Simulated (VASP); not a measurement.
ZnGe3: single point with PBE

ZnGe3:

```
Zn Ge
1.0
     4.28203    0.02374   -0.03105
     0.02374    4.27845   -0.00452
    -0.03105   -0.00452    4.30279
Zn Ge
1 3
Direct
  0.00443 0.00097 0.00818
  0.99253 0.49541 0.50578
  0.49580 0.99701 0.50612
  0.50687 0.50531 0.00085
```

| Item | Value |
| --- | --- |
| Program | VASP 6.6.1 |
| Task | single point |
| Functional | PBE |
| Potentials or basis | VASP PAW PBE potentials, release 64 (Zn, Ge_d) |
| Cutoff | 520 eV |
| k mesh | 4 × 4 × 4 |
| Occupations | gaussian, width 0.1 eV |
| Spin | no spin polarisation |

```yaml
Pressure: -3.9 GPa
Largest_force: 0.030 eV/Å
Band_gap_on_the_k_mesh: zero (band 27 reaches 6.19 eV, above the bottom of band 28 at 2.15 eV)
```

Forces in eV/Å, atoms in the order of the input:
```
Zn   0.016  0.007  0.009
Ge   0.008 -0.021 -0.010
Ge  -0.028  0.008 -0.008
Ge   0.004  0.005  0.009
```

Stress tensor (GPa, compression positive):
```
-3.86 -0.49  0.61
-0.49 -3.65  0.07
 0.61  0.07 -4.09
```

Levels at points of the mesh, in eV from the Fermi level:
```tsv
k point	band 25	band 26	band 27	band 28	band 29	band 30
(0.00, 0.00, 0.00)	-3.29	-3.26	-1.27	2.70	2.82	2.97
(0.50, 0.00, 0.00)	-1.51	-1.45	-0.65	-0.59	0.54	0.71
(0.00, 0.50, 0.00)	-1.57	-1.42	-0.68	-0.58	0.54	0.69
(0.50, 0.50, 0.00)	-0.61	0.12	0.35	0.39	0.71	0.76
(0.00, 0.00, 0.50)	-1.54	-1.44	-0.68	-0.59	0.61	0.75
(0.50, 0.00, 0.50)	-0.52	0.23	0.41	0.45	0.68	0.81
(0.00, 0.50, 0.50)	-0.54	0.20	0.41	0.46	0.72	0.77
(0.50, 0.50, 0.50)	-4.32	-4.27	-4.24	-2.87	6.62	6.73
```

Run time: 2.6 min on 1 thread of AMD EPYC 7R13, with other jobs on the host, peak memory 0.19 GiB.

Caveat: the k points lie up to 0.37 Å⁻¹ apart.
